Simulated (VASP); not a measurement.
# AlCo in VASP: single point with PBE

Aim: the single point of AlCo with PBE.

Everything below comes from runs of VASP 6.6.1. Logs are shortened: lines on timing, memory, paths and dates and some standing lists are left out, and cuts for length are marked.

### 1 The cell of the first run

The cell holds a slab with vacuum, 4 atoms: a = 2.852 Å, b = 4.033 Å, c = 16.016 Å, α = 90.00°, β = 90.00°, γ = 90.00°.

### 2 Single point, PBE

INCAR

```
ALGO = Normal
DIPOL = 0.5 0.5 0.500
EDIFF = 1E-6
ENCUT = 520
GGA = PE
GGA_COMPAT = False
IDIPOL = 3
ISIF = 2
ISMEAR = 1
LASPH = True
LCHARG = False
LDIPOL = True
LREAL = False
LWAVE = False
NBANDS = 20
NELM = 120
NELMDL = -8
PREC = Accurate
SIGMA = 0.1
```

KPOINTS

```
k-points
0
Gamma
  14 10 1
```

POSCAR

```
AlCo
1.0
    2.8517130911      0.0000000000      0.0000000000
    0.0000000000      4.0329312830      0.0000000000
    0.0000000000      0.0000000000     16.0164240793
Co Al
2 2
Direct
    0.0000000000      0.0000000000      0.4428364092
    0.0000000000      0.5000000000      0.5571636086
    0.5000000000      0.5000000000      0.4309041298
    0.5000000000      0.0000000000      0.5690958524
```

Potentials or basis: VASP PAW PBE potentials, release 64 (Co, Al).

On the command line:

```sh
$ cat potpaw_PBE.64/Co/POTCAR potpaw_PBE.64/Al/POTCAR > POTCAR
$ mpirun -np 1 vasp_std > vasp.out
```

OUTCAR:

```text
EDIFF = 1E-6
   ENCUT = 520
   GGA = PE
   ISIF = 2
   ISMEAR = 1
   LASPH = True
   LREAL = False
   NELM = 120
   NELMDL = -8
   PREC = Accurate

 ion  position               nearest neighbor table
   1  0.000  0.000  0.443-   4 2.47   4 2.47   3 2.48   3 2.48   3 2.48   3 2.48   2 2.72   2 2.72

   2  0.000  0.500  0.557-   3 2.47   3 2.47   4 2.48   4 2.48   4 2.48   4 2.48   1 2.72   1 2.72

   3  0.500  0.500  0.431-   2 2.47   2 2.47   1 2.48   1 2.48   1 2.48   1 2.48   4 2.99   4 2.99

   4  0.500  0.000  0.569-   1 2.47   1 2.47   2 2.48   2 2.48   2 2.48   2 2.48   3 2.99   3 2.99

  LATTYP: Found a simple orthorhombic cell.
 ALAT       =     2.8517130911
 B/A-ratio  =     1.4142135461
 C/A-ratio  =     5.6164219778

  Lattice vectors:

 A1 = (   2.8517130911,   0.0000000000,   0.0000000000)
 A2 = (   0.0000000000,   4.0329312830,   0.0000000000)
 A3 = (   0.0000000000,   0.0000000000,  16.0164240793)

Analysis of symmetry for initial positions (statically):
=====================================================================
 Subroutine PRICEL returns:
 Original cell was already a primitive cell.

 Routine SETGRP: Setting up the symmetry group for a
 simple orthorhombic supercell.

 Subroutine GETGRP returns: Found  8 space group operations
 (whereof  4 operations were pure point group operations)
 out of a pool of  8 trial point group operations.

The static configuration has the point symmetry C_2v.
 The point group associated with its full space group is D_2h.

Analysis of symmetry for dynamics (positions and initial velocities):
=====================================================================
 Subroutine PRICEL returns:
 Original cell was already a primitive cell.

 Routine SETGRP: Setting up the symmetry group for a
 simple orthorhombic supercell.

 Subroutine GETGRP returns: Found  8 space group operations
 (whereof  4 operations were pure point group operations)
 out of a pool of  8 trial point group operations.

The dynamic configuration has the point symmetry C_2v.
 The point group associated with its full space group is D_2h.

 Subroutine INISYM returns: Found  8 space group operations
 (whereof  4 operations are pure point group operations),
 and found     1 'primitive' translations

----------------------------------------------------------------------------------------

                                     Primitive cell

  volume of cell :     184.2011

  direct lattice vectors                    reciprocal lattice vectors
     2.851713091  0.000000000  0.000000000     0.350666413  0.000000000  0.000000000
     0.000000000  4.032931283  0.000000000     0.000000000  0.247958601  0.000000000
     0.000000000  0.000000000 16.016424079     0.000000000  0.000000000  0.062435909

  length of vectors
     2.851713091  4.032931283 16.016424079     0.350666413  0.247958601  0.062435909

  position of ions in fractional coordinates (direct lattice)
     0.000000000  0.000000000  0.442836409
     0.000000000  0.500000000  0.557163609
     0.500000000  0.500000000  0.430904130
     0.500000000  0.000000000  0.569095852

  ion indices of the primitive-cell ions
   primitive index   ion index
                 1           1
                 2           2
                 3           3
                 4           4

----------------------------------------------------------------------------------------

 KPOINTS: k-points

Automatic generation of k-mesh.
 Grid dimensions read from file:
 generate k-points for:   14   10    1

 Generating k-lattice:

  Cartesian coordinates                     Fractional coordinates (reciprocal lattice)
     0.025047601  0.000000000  0.000000000     0.071428571  0.000000000  0.000000000
     0.000000000  0.024795860  0.000000000     0.000000000  0.100000000  0.000000000
     0.000000000  0.000000000  0.062435909     0.000000000  0.000000000  1.000000000

  Length of vectors
     0.025047601  0.024795860  0.062435909

  Shift w.r.t. Gamma in fractional coordinates (k-lattice)
     0.000000000  0.000000000  0.000000000

 Subroutine IBZKPT returns following result:
 ===========================================

 Found     48 irreducible k-points:

 Following reciprocal coordinates:
            Coordinates               Weight
  0.000000  0.000000  0.000000      1.000000
  0.071429  0.000000  0.000000      2.000000
  0.142857  0.000000  0.000000      2.000000
  0.214286  0.000000  0.000000      2.000000
  0.285714  0.000000  0.000000      2.000000
  0.357143  0.000000  0.000000      2.000000
[... 16 lines left out ...]
  0.428571  0.200000  0.000000      4.000000
  0.500000  0.200000  0.000000      2.000000
 [... further k-points ...]
   k-points           NKPTS =     48   k-points in BZ     NKDIM =     48   number of bands    NBANDS=     20
   number of dos      NEDOS =    301   number of ions     NIONS =      4
   total plane-waves  NPLWV =  86400
   dimension x,y,z NGX =    24 NGY =   30 NGZ =  120
   dimension x,y,z NGXF=    48 NGYF=   60 NGZF=  240
   ions per type =               2   2
   NGX,Y,Z   is equivalent  to a cutoff of  13.99, 12.37, 12.46 a.u.
   NGXF,Y,Z  is equivalent  to a cutoff of  27.98, 24.73, 24.91 a.u.
 SYSTEM =  unknown system
   PREC   = accura    normal or accurate (medium, high low for compatibility)
   ISTART =      0    job   : 0-new  1-cont  2-samecut
   ICHARG =      2    charge: 1-file 2-atom 10-const
   ISPIN  =      1    spin polarized calculation?
   LNONCOLLINEAR =      F non collinear calculations
   LSORBIT =      F    spin-orbit coupling
   LASPH  =      T    aspherical Exc in radial PAW
   ENCUT  =  520.0 eV  38.22 Ry    6.18 a.u.   5.30  7.50 29.78*2*pi/ulx,y,z
   NELM   =    120;   NELMIN=  2; NELMDL= -8     # of ELM steps
   EDIFF  = 0.1E-05   stopping-criterion for ELM
   LREAL  =      F    real-space projection
   EDIFFG = 0.1E-04   stopping-criterion for IOM
   NSW    =      0    number of steps for IOM
   IBRION =     -1    ionic relax: 0-MD 1-quasi-New 2-CG
   NFREE  =      0    steps in history (QN), initial steepest desc. (CG)
   ISIF   =      2    stress and relaxation
   ISYM   =      2    0-nonsym 1-usesym 2-fastsym
   POTIM  = 0.5000    time-step for ionic-motion
   TEBEG  =    0.0;   TEEND  =   0.0 temperature during run
   PSTRESS=    0.0 pullay stress
   NELECT =      24.0000    total number of electrons
   NUPDOWN=      -1.0000    fix difference up-down
   EMIN   =  10.00;   EMAX   =-10.00  energy-range for DOS
   EFERMI =   0.00;   METHOD = LEGACY
   ISMEAR =     1;   SIGMA  =   0.10  broadening in eV -4-tet -1-fermi 0-gaus
   EFERMI_NEDOS =   21; number of points for ismear=-14 and -15
   IALGO  =     38    algorithm
   IMIX   =      4    mixing-type and parameters
     AMIX     =   0.40;   BMIX     =  1.00
     AMIX_MAG =   1.60;   BMIX_MAG =  1.00
  volume/ion in A,a.u.               =      46.05       310.76
  Fermi-wavevector in a.u.,A,eV,Ry     =   0.829942  1.568363  9.371748  0.688804
  Thomas-Fermi vector in A             =   1.942575
   LORBIT       =      0    0 simple, 1 ext, 2 COOP (PROOUT), +10 PAW based schemes
   GGA     = PE    functional components
   LHFCALC =     F    Hartree Fock is set to
   AEXX    =    0.0000 exact exchange contribution
   IVDW    =     0    specifies the selected vdW correction
   LEPSILON=     F    determine dielectric tensor
   LRPA    =     F    only Hartree local field effects (RPA)
 non-spin polarized calculation
 Methfessel and Paxton  Order N= 1 SIGMA  =   0.10
  energy-cutoff  :      520.00
  volume of cell :      184.20
 maximum number of plane-waves:      4991
 NGX is ok and might be reduce to    24
   NGX = 11   NGY = 15   NGZ = 59

 number of electron      23.9999997 magnetization

 dipolmoment           0.000000      0.000000      0.000002 electrons x Angstroem

 Free energy of the ion-electron system (eV)
  ---------------------------------------------------
  ext. energy  EPLUGINS =         0.00000000
  ---------------------------------------------------
  free energy    TOTEN  =       -20.73571789 eV

  energy without entropy =      -20.74195875  energy(sigma->0) =      -20.73779817

 E-fermi :  -0.8581     XC(G=0):  -4.3860

 val. band max:       -0.8727400396   @ k =   0.5000   0.1000   0.0000
 cond. band min:      -0.8070026063   @ k =   0.0000   0.5000   0.0000
 fundamental gap:      0.0657374333
 Fermi energy:        -0.8580765858

 k-point     1 :       0.0000    0.0000    0.0000
  band No.  band energies     occupation
      1      -9.8358      2.00000
      2      -6.6682      2.00000
      3      -3.2243      2.00000
      4      -2.9528      2.00000
      5      -2.9149      2.00000
      6      -1.9165      2.00000
[... 12 lines left out ...]
     19       4.9725      0.00000
     20       5.3193      0.00000

 k-point     2 :       0.0714    0.0000    0.0000
  band No.  band energies     occupation
      1      -9.7418      2.00000
      2      -6.5853      2.00000
      3      -3.1543      2.00000
      4      -2.9469      2.00000
      5      -2.9300      2.00000
      6      -2.0034      2.00000
[... 12 lines left out ...]
     19       5.0061      0.00000
     20       5.4238      0.00000

 k-point     3 :       0.1429    0.0000    0.0000
  band No.  band energies     occupation
      1      -9.4618      2.00000
      2      -6.3405      2.00000
      3      -2.9913      2.00000
      4      -2.9630      2.00000
      5      -2.9567      2.00000
      6      -2.1366      2.00000
[... 12 lines left out ...]
     19       4.3673      0.00000
     20       5.4810      0.00000

 k-point     4 :       0.2143    0.0000    0.0000
  band No.  band energies     occupation
      1      -9.0021      2.00000
      2      -5.9460      2.00000
      3      -3.1191      2.00000
      4      -3.0907      2.00000
      5      -2.6798      2.00000
      6      -2.2077      2.00000
[... 429 lines left out ...]
 k-point    23 :       0.4286    0.2000    0.0000
  band No.  band energies     occupation
      1      -6.4229      2.00000
      2      -4.5220      2.00000
      3      -4.3186      2.00000
      4      -3.5755      2.00000
      5      -2.4319      2.00000
      6      -2.2992      2.00000
[... 12 lines left out ...]
     19       5.2500      0.00000
     20       6.1608      0.00000

 k-point    24 :       0.5000    0.2000    0.0000
  band No.  band energies     occupation
      1      -5.7158      2.00000
      2      -5.1988      2.00000
      3      -4.0913      2.00000
      4      -3.6385      2.00000
      5      -2.4468      2.00000
      6      -2.3205      2.00000
[... 12 lines left out ...]
     19       5.4433      0.00000
     20       6.1808      0.00000

 [... further k-points ...]

------------------------ aborting loop because EDIFF is reached ----------------------------------------

 vacuum level on the upper side and lower side of the slab       (xc-potential included)        -0.153        -0.153

  FORCE on cell =-STRESS in cart. coord.  units (eV):
  Direction    XX          YY          ZZ          XY          YZ          ZX
  --------------------------------------------------------------------------------------
  -------------------------------------------------------------------------------------
  Total       -4.6547420     -3.4550832     -0.0213452      0.0000000      0.0000000      0.0000000
  in kB      -40.4868493    -30.0522419     -0.1856598      0.0000000      0.0000000      0.0000000
  external PRESSURE =     -23.5749170 kB  Pullay stress =       0.0000000 kB

 VOLUME and BASIS-vectors are now :
 -----------------------------------------------------------------------------
  energy-cutoff  :      520.00
  volume of cell :      184.20
      direct lattice vectors                 reciprocal lattice vectors
     2.851713091  0.000000000  0.000000000     0.350666413  0.000000000  0.000000000
     0.000000000  4.032931283  0.000000000     0.000000000  0.247958601  0.000000000
     0.000000000  0.000000000 16.016424079     0.000000000  0.000000000  0.062435909

 POSITION                                       TOTAL-FORCE (eV/Angst)
 -----------------------------------------------------------------------------------
      0.00000      0.00000      7.09266         0.000000      0.000000     -0.004225
      0.00000      2.01647      8.92377         0.000000      0.000000      0.004225
      1.42586      2.01647      6.90154         0.000000      0.000000      0.012468
      1.42586      0.00000      9.11488         0.000000      0.000000     -0.012468
 -----------------------------------------------------------------------------------
    total drift:                                0.000000      0.000000      0.000115

  FREE ENERGIE OF THE ION-ELECTRON SYSTEM (eV)
  ---------------------------------------------------
  free  energy   TOTEN  =       -20.7357178888 eV

  energy  without entropy=      -20.7419587461  energy(sigma->0) =      -20.73779817

 vacuum level on the upper side and lower side of the slab         3.746         3.746
```

Run time: 5.8 min. Hardware: 1 thread of Intel Xeon 8259CL, shared host; peak memory 0.38 GiB.

Results:

| Property | Result |
| --- | --- |
| Free energy | -20.7357 eV |
| Largest force | 0.012 eV/Å |
| Band gap on the k mesh | zero (bands 12 and 13 overlap by 0.81 eV) |

Forces on the atoms (eV/Å):
```
Co   0.000  0.000 -0.004
Co   0.000  0.000  0.004
Al   0.000  0.000  0.012
Al   0.000  0.000 -0.012
```

Levels at points of the mesh, in eV from the Fermi level:
```
           k point  band 9  band 10  band 11  band 12  band 13  band 14  band 15  band 16
(0.00, 0.00, 0.00)   -0.52    -0.51    -0.26    -0.23    -0.16     0.06     3.79     3.87
(0.50, 0.00, 0.00)   -0.08    -0.05    -0.03     0.62     0.91     1.51     3.82     4.31
(0.00, 0.50, 0.00)   -0.78    -0.78    -0.10    -0.10     0.05     0.05     2.29     2.29
(0.50, 0.50, 0.00)   -0.39    -0.39    -0.17    -0.17     0.56     0.56     2.84     2.84
```

Caveat: the run has no spin polarisation. Spin polarisation is off, so any magnetic state and its effect on volume and gap are missing.

The gap in the log of VASP goes by the Fermi energy; the results here count the filled bands.